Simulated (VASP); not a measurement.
Here is a VASP 6.6.1 calculation.

INCAR

```
ALGO = Normal
EDIFF = 1E-7
EDIFFG = -0.03
ENCUT = 500
GGA = PS
GGA_COMPAT = False
IBRION = 2
ISIF = 8
ISMEAR = -1
ISYM = -1
KPAR = 1
LASPH = True
LCHARG = False
LREAL = Auto
LWAVE = False
NELM = 120
NELMIN = 4
NSW = 100
PREC = Accurate
SIGMA = 0.05
```

Contents of KPOINTS:

```
explicit points
1
Reciprocal
  0.25000000   0.25000000   0.25000000 1
```

Contents of POSCAR:

```
Cd16Te13Se3
1.0
   12.8230280000      0.0000000000      0.0000000000
    0.0000000000     12.8230280000      0.0000000000
    0.0000000000      0.0000000000     12.8230280000
Cd Te Se
32 26 6
Direct
    0.0003250000      0.9982450000      0.0031000000
    0.9988310000      0.0032690000      0.5004620000
    0.0016820000      0.5017530000      0.0001490000
    0.0019260000      0.5024440000      0.4970860000
    0.4989830000      0.0001230000      0.0008370000
    0.5006100000      0.9993030000      0.5004880000
    0.5003180000      0.4985030000      0.0024250000
    0.5001400000      0.4995080000      0.5002420000
    0.2523150000      0.2484430000      0.0012450000
    0.2520160000      0.2467220000      0.5007340000
    0.2529380000      0.7495400000      0.9997970000
    0.2507190000      0.7486090000      0.5018470000
    0.7517170000      0.2468960000      0.0021630000
    0.7489070000      0.2501710000      0.5011380000
    0.7510860000      0.7515530000      0.9976750000
    0.7493250000      0.7513840000      0.5001400000
    0.2471030000      0.0007180000      0.2479590000
    0.2497840000      0.0009220000      0.7496580000
    0.2500630000      0.5020810000      0.2520740000
    0.2477830000      0.4988990000      0.7489660000
    0.7483310000      0.9981160000      0.2470880000
    0.7509050000      0.9989200000      0.7478420000
    0.7496240000      0.4981860000      0.2489340000
    0.7505530000      0.4996180000      0.7496330000
    0.9998420000      0.2506520000      0.2498610000
    0.0020520000      0.2515810000      0.7509150000
    0.9999280000      0.7523880000      0.2508560000
    0.0002770000      0.7506860000      0.7482040000
    0.4988080000      0.2488320000      0.2485190000
    0.4991380000      0.2515090000      0.7513600000
    0.5026790000      0.7510470000      0.2486200000
    0.4987280000      0.7487680000      0.7486940000
    0.1243480000      0.1262820000      0.1273570000
    0.1226940000      0.1254510000      0.6266160000
    0.1263870000      0.6230770000      0.6269260000
    0.6251040000      0.1277620000      0.1254690000
    0.6255950000      0.1243780000      0.6243120000
    0.6264850000      0.6251830000      0.1237910000
    0.3773840000      0.3750510000      0.1250840000
    0.3727060000      0.3732360000      0.6216270000
    0.3727700000      0.8750540000      0.6261000000
    0.8760820000      0.3764250000      0.1232850000
    0.8761620000      0.3798120000      0.6231700000
    0.8760400000      0.8741930000      0.1240460000
    0.8727280000      0.8732670000      0.6242320000
    0.3760260000      0.1265520000      0.3775780000
    0.3760970000      0.1266720000      0.8763980000
    0.3731390000      0.6211230000      0.3748160000
    0.8731680000      0.1260330000      0.3730500000
    0.8748160000      0.1254700000      0.8738490000
    0.8721970000      0.6239980000      0.3775040000
    0.8723370000      0.6263870000      0.8768560000
    0.1217320000      0.3763420000      0.8764840000
    0.1259780000      0.8742380000      0.3739380000
    0.1226910000      0.8745890000      0.8753470000
    0.6276810000      0.3777520000      0.3746120000
    0.6212360000      0.3713360000      0.8759990000
    0.6261500000      0.8747120000      0.8750330000
    0.1237780000      0.6223470000      0.1242680000
    0.6241770000      0.6241860000      0.6233580000
    0.3767340000      0.8734410000      0.1226480000
    0.3740450000      0.6251760000      0.8751310000
    0.1236440000      0.3744450000      0.3756510000
    0.6255740000      0.8725960000      0.3765950000
```

Potentials or basis: VASP PAW PBE potentials, release 64 (Cd, Te, Se).

The run is started by

```bash
$ cat potpaw_PBE.64/Cd/POTCAR potpaw_PBE.64/Te/POTCAR potpaw_PBE.64/Se/POTCAR > POTCAR
$ mpirun -np 4 vasp_std > vasp.out
```

Problem. What does it give for the relaxed cell?

Solution. a = 12.849 Å, b = 12.849 Å, c = 12.849 Å, α = 90.00°, β = 90.00°, γ = 90.00°.

Problem. Estimate the relaxed volume.

Solution. 33.15 Å³/atom.

Problem. Predict the band gap on the k mesh.

Solution. 1.52 eV.

Problem. What does it give for the space group after relaxing (to 0.1 Å)?

Solution. P1 (No. 1).

Final structure:
```
Cd Te Se
1.0
    12.84892    0.00000    0.00000
     0.00000   12.84892    0.00000
     0.00000    0.00000   12.84892
Cd Te Se
32 26 6
Direct
  0.00138 0.99948 0.00248
  0.99913 0.99948 0.49765
  0.00704 0.50917 0.00611
  0.00629 0.49639 0.49318
  0.49364 0.99162 0.00633
  0.50506 0.99296 0.49483
  0.49359 0.50689 0.99571
  0.50426 0.50753 0.50480
  0.25046 0.25046 0.00151
  0.24571 0.25519 0.49349
  0.25797 0.74320 0.00644
  0.25138 0.74933 0.50003
  0.75037 0.25024 0.00105
  0.75095 0.25054 0.50094
  0.74980 0.75120 0.99904
  0.73763 0.74862 0.49948
  0.25687 0.99287 0.24289
  0.25047 0.99879 0.75015
  0.23972 0.50186 0.25090
  0.25681 0.50585 0.75728
  0.74431 0.99251 0.25641
  0.74849 0.99832 0.75012
  0.74950 0.50154 0.24840
  0.74418 0.50624 0.74345
  0.00537 0.25555 0.25639
  0.99989 0.25450 0.75053
  0.00622 0.74336 0.24517
  0.00010 0.74981 0.74918
  0.49866 0.25180 0.25071
  0.49871 0.24992 0.74898
  0.49903 0.76044 0.25013
  0.49870 0.73758 0.75097
  0.12637 0.12508 0.12832
  0.12438 0.12646 0.62342
  0.12670 0.62231 0.62498
  0.62295 0.12108 0.12633
  0.62387 0.12322 0.62285
  0.62118 0.62838 0.12480
  0.37200 0.37959 0.12606
  0.37378 0.37781 0.62356
  0.37847 0.87154 0.62580
  0.87892 0.37685 0.12527
  0.87507 0.37894 0.62287
  0.87490 0.87284 0.12756
  0.87126 0.87214 0.62150
  0.37436 0.12171 0.37410
  0.37545 0.12297 0.87725
  0.37538 0.62547 0.37161
  0.87347 0.12512 0.37263
  0.87561 0.12393 0.87422
  0.87428 0.62635 0.37567
  0.87432 0.62364 0.87449
  0.12631 0.37880 0.87742
  0.12675 0.87343 0.37176
  0.12870 0.87000 0.87945
  0.62447 0.37718 0.37663
  0.62314 0.37814 0.87413
  0.61994 0.87176 0.87368
  0.12956 0.62613 0.12498
  0.62259 0.62700 0.62494
  0.37444 0.86977 0.12446
  0.37433 0.62710 0.87662
  0.12573 0.37657 0.37300
  0.62276 0.87139 0.37474
```

Caveat: the PAW data sets were made with another functional, which shifts forces and pressure a little; spin-orbit coupling is left out, which moves the levels of the heavy elements; a shifted mesh leaves out Γ, where band edges can lie. A k mesh can miss the band edges.

The PBEsol cell relaxation behind this (64 atoms in its input) needed 35 min of wall time on 4 MPI ranks of Intel Xeon 6975P-C (Granite Rapids). The host was shared with other jobs.
